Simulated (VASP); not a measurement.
# Te3WCl2 (P4/mmm) in VASP: a series of runs, part 2 of 2

VASP 6.6.1. Earlier steps stand in the parts before.

## Step 4: Single point, PBE, collinear spin, zero start

The input, INCAR:

```
SYSTEM = Te3WCl2
PREC = Accurate
ENCUT = 520
EDIFF = 1E-6
ISMEAR = 0
SIGMA = 0.1
LREAL = .FALSE.
LASPH = .TRUE.
NELM = 150
ALGO = Normal
ISIF = 2
LWAVE = .FALSE.
LCHARG = .FALSE.
ISPIN = 2
MAGMOM = 0 0 0 0 0 0
LORBIT = 11
LMAXMIX = 4
GGA = PE
NBANDS = 36
```

The input, KPOINTS:

```
regular mesh
0
G
  4 4 2
  0 0 0
```

The input, POSCAR:

```
Te3WCl2
1.0
    5.1001005500      0.0000000000      0.0000000000
    0.0000000000      5.1001005500      0.0000000000
    0.0000000000      0.0000000000      7.6406355700
Te W Cl
3 1 2
Direct
    0.5000000000      0.0000000000      0.5000000000
    0.0000000000      0.5000000000      0.5000000000
    0.5000000000      0.5000000000      0.5000000000
    0.0000000000      0.0000000000      0.5000000000
    0.0000000000      0.0000000000      0.7352392100
    0.0000000000      0.0000000000      0.2647607900
```

Potentials or basis: VASP PAW PBE potentials, release 64 (Te, W_sv, Cl).

Launch:

```sh
$ cat potpaw_PBE.64/Te/POTCAR potpaw_PBE.64/W_sv/POTCAR potpaw_PBE.64/Cl/POTCAR > POTCAR
$ mpirun -np 1 vasp_std > vasp.out
```

OUTCAR:

```text
SYSTEM = Te3WCl2
   PREC = Accurate
   ENCUT = 520
   EDIFF = 1E-6
   ISMEAR = 0
   LREAL = .FALSE.
   LASPH = .TRUE.
   NELM = 150
   ISIF = 2
   ISPIN = 2
   LORBIT = 11
   GGA = PE

 ion  position               nearest neighbor table
   1  0.500  0.000  0.500-   3 2.55   4 2.55   3 2.55   4 2.55   5 3.12   6 3.12   5 3.12   6 3.12
                             2 3.61   2 3.61   2 3.61   2 3.61
   2  0.000  0.500  0.500-   3 2.55   4 2.55   4 2.55   3 2.55   5 3.12   5 3.12   6 3.12   6 3.12
                             1 3.61   1 3.61   1 3.61   1 3.61
   3  0.500  0.500  0.500-   1 2.55   2 2.55   1 2.55   2 2.55
   4  0.000  0.000  0.500-   5 1.80   6 1.80   1 2.55   2 2.55   2 2.55   1 2.55
   5  0.000  0.000  0.735-   4 1.80   2 3.12   1 3.12   2 3.12   1 3.12
   6  0.000  0.000  0.265-   4 1.80   2 3.12   1 3.12   2 3.12   1 3.12

  LATTYP: Found a simple tetragonal cell.
 ALAT       =     5.1001005500
 C/A-ratio  =     1.4981343005

  Lattice vectors:

 A1 = (   5.1001005500,   0.0000000000,   0.0000000000)
 A2 = (   0.0000000000,   5.1001005500,   0.0000000000)
 A3 = (   0.0000000000,   0.0000000000,   7.6406355700)

Analysis of symmetry for initial positions (statically):
=====================================================================
[... 1116 lines left out ...]
  in kB      374.0691252    374.0691252    741.9580222      0.0000000      0.0000000      0.0000000
  external PRESSURE =     496.6987576 kB  Pullay stress =       0.0000000 kB

 VOLUME and BASIS-vectors are now :
 -----------------------------------------------------------------------------
  energy-cutoff  :      520.00
  volume of cell :      198.74
      direct lattice vectors                 reciprocal lattice vectors
     5.100100550  0.000000000  0.000000000     0.196074566  0.000000000  0.000000000
     0.000000000  5.100100550  0.000000000     0.000000000  0.196074566  0.000000000
     0.000000000  0.000000000  7.640635570     0.000000000  0.000000000  0.130879165

 POSITION                                       TOTAL-FORCE (eV/Angst)
 -----------------------------------------------------------------------------------
      2.55005      0.00000      3.82032        -0.000000     -0.000000     -0.000000
      0.00000      2.55005      3.82032        -0.000000     -0.000000     -0.000000
      2.55005      2.55005      3.82032        -0.000000     -0.000000     -0.000000
      0.00000      0.00000      3.82032        -0.000000     -0.000000     -0.000000
      0.00000      0.00000      5.61769        -0.000000      0.000000     25.595771
      0.00000      0.00000      2.02294         0.000000      0.000000    -25.595771
 -----------------------------------------------------------------------------------
    total drift:                               -0.000000      0.000000     -0.000000

  FREE ENERGIE OF THE ION-ELECTRON SYSTEM (eV)
  ---------------------------------------------------
  free  energy   TOTEN  =       -11.9771761302 eV

  energy  without entropy=      -11.9604193107  energy(sigma->0) =      -11.96879772

 total charge

# of ion       s       p       d       tot
------------------------------------------
    1        1.386   2.209   0.142   3.737
    2        1.386   2.209   0.142   3.737
    3        1.422   2.131   0.157   3.710
    4        2.497   6.719   4.283  13.498
    5        1.656   3.713   0.000   5.369
    6        1.656   3.713   0.000   5.369
--------------------------------------------------
tot         10.003  20.693   4.723  35.419

 magnetization (x)

# of ion       s       p       d       tot
------------------------------------------
    1       -0.000   0.000   0.000   0.000
    2       -0.000   0.000   0.000   0.000
    3        0.000   0.000  -0.000   0.000
    4       -0.000  -0.000   0.000   0.000
    5       -0.000  -0.000   0.000  -0.000
    6       -0.000  -0.000   0.000  -0.000
--------------------------------------------------
tot         -0.000   0.000   0.000   0.000
```

OSZICAR:

```text
N       E                     dE             d eps       ncg     rms          rms(c)
DAV:   1     0.363461256856E+03    0.36346E+03   -0.21449E+04  1928   0.110E+03
DAV:   2     0.152817952568E+02   -0.34818E+03   -0.33068E+03  2156   0.254E+02
DAV:   3    -0.127038866168E+02   -0.27986E+02   -0.27496E+02  2136   0.721E+01
DAV:   4    -0.134097971542E+02   -0.70591E+00   -0.70395E+00  2320   0.125E+01
DAV:   5    -0.134256470922E+02   -0.15850E-01   -0.15844E-01  2428   0.174E+00    0.643E+01
DAV:   6    -0.122952444287E+02    0.11304E+01   -0.12653E+00  1980   0.511E+00    0.350E+01
DAV:   7    -0.120015475277E+02    0.29370E+00   -0.14720E+00  2000   0.477E+00    0.264E+00
DAV:   8    -0.119876334230E+02    0.13914E-01   -0.22479E-01  1856   0.246E+00    0.193E+00
DAV:   9    -0.119767024635E+02    0.10931E-01   -0.48227E-02  2092   0.126E+00    0.994E-01
DAV:  10    -0.119768229184E+02   -0.12045E-03   -0.45784E-03  1872   0.308E-01    0.398E-01
DAV:  11    -0.119770706513E+02   -0.24773E-03   -0.66981E-04  1936   0.132E-01    0.816E-02
DAV:  12    -0.119771926788E+02   -0.12203E-03   -0.18399E-04  1872   0.564E-02    0.436E-02
DAV:  13    -0.119771898376E+02    0.28412E-05   -0.91687E-05  1888   0.393E-02    0.405E-02
DAV:  14    -0.119771782895E+02    0.11548E-04   -0.22992E-05  1836   0.229E-02    0.176E-02
DAV:  15    -0.119771756489E+02    0.26406E-05   -0.62779E-06  1696   0.127E-02    0.725E-03
DAV:  16    -0.119771761302E+02   -0.48130E-06   -0.10607E-06  1412   0.564E-03
   1 F= -.11977176E+02 E0= -.11968798E+02  d E =-.167568E-01  mag=    -0.0000
```

Wall time 1.7 min (1 thread of Intel Xeon 6975P-C (Granite Rapids), shared host); peak memory 0.44 GiB.

What came out:

```yaml
Free_energy: -11.9772 eV
Pressure: 49.7 GPa
Largest_force: 25.596 eV/Å
Band_gap_on_the_k_mesh: zero (filled and empty bands overlap)
Net_moment: 0.00 μB per cell
Valence_electrons_inside_the_program's_atomic_spheres: Te 3.74, 3.71 (each value once); W 13.50; Cl 5.37
```

Forces on the atoms (eV/Å):
```
Te    0.000   0.000   0.000
Te    0.000   0.000   0.000
Te    0.000   0.000   0.000
W     0.000   0.000   0.000
Cl    0.000   0.000  25.596
Cl    0.000   0.000 -25.596
```

Caveat: the k points lie up to 0.41 Å⁻¹ apart; spin-orbit coupling is left out, which moves the levels of the heavy elements; this functional lacks dispersion, which binds layers or chains, so the pressure and a relaxed spacing across them are unreliable; forces of over 1 eV/Å act on the atoms, so gaps and moduli don't describe the material at rest.

## Step 5: Overview

```tsv
spin	cell	gap on the mesh (eV)	pressure (GPa)	largest force (eV/Å)
off	a = 5.100, b = 5.100, c = 7.641 Å, 6 atoms, atomic positions A	none	49.7	25.60
off	a = 5.775, b = 5.775, c = 8.320 Å, 6 atoms, atomic positions B	none	0.3	0.01
collinear, zero start	a = 5.100, b = 5.100, c = 7.641 Å, 6 atoms, atomic positions A	none	49.7	25.60
```

Alike in all rows: task single point; level PBE; potentials or basis VASP PAW PBE potentials, release 64 (Te, W_sv, Cl); k mesh 4 × 4 × 2; cutoff (eV) 520; smearing gaussian 0.1 eV.

Caveats: all runs use coarse meshes; spin-orbit coupling is left out, which moves the levels of the heavy elements; this functional lacks dispersion, which binds layers or chains, so the pressure and a relaxed spacing across them are unreliable; forces of over 1 eV/Å act on the atoms, so gaps and moduli don't describe the material at rest (at least some runs).

Absolute energies hang on the potentials; compare differences alone.
